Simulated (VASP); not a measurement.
A run of VASP 6.6.1 is set up as follows.

The input INCAR:

```
SYSTEM = Be
PREC     = Accurate       ! precision mode
ENCUT    = 520            ! plane-wave cutoff, eV
EDIFF    = 1E-6           ! SCF threshold, eV
ISMEAR   = -1             ! smearing method
SIGMA    = 0.1            ! smearing width, eV
LREAL    = .FALSE.        ! projectors in reciprocal space
LASPH    = .TRUE.         ! aspherical terms in the spheres
NELM     = 120            ! most SCF steps
ALGO     = Normal         ! electronic algorithm
ISIF     = 2              ! what is computed and relaxed
LWAVE    = .FALSE.        ! write WAVECAR
LCHARG   = .TRUE.         ! write CHGCAR
GGA      = PE             ! functional
LELF     = .TRUE.         ! ELF
LVHAR    = .TRUE.       
NBANDS   = 7              ! bands
GGA_COMPAT= .FALSE.
```

Contents of KPOINTS:

```
regular mesh
0
G
  1 1 1
  0 0 0
```

The input POSCAR:

```
Be
1.0
    8.0000000000      0.0000000000      0.0000000000
    0.0000000000      8.3000000000      0.0000000000
    0.0000000000      0.0000000000      8.6000000000
Be
1
Direct
    0.5027661800      0.5025635800      0.4992339100
```

Potentials or basis: VASP PAW PBE potentials, release 64 (Be).

Run with:

```bash
$ cat potpaw_PBE.64/Be/POTCAR > POTCAR
$ mpirun -np 1 vasp_gam > vasp.out
```

Task: Predict the gap between the frontier levels.

Result: 3.63 eV.

Time and hardware: the PBE single point behind this took 20 s (wall time) on one MPI rank of Intel Xeon Platinum 8488C (Sapphire Rapids). The host was shared, so the time is rough.
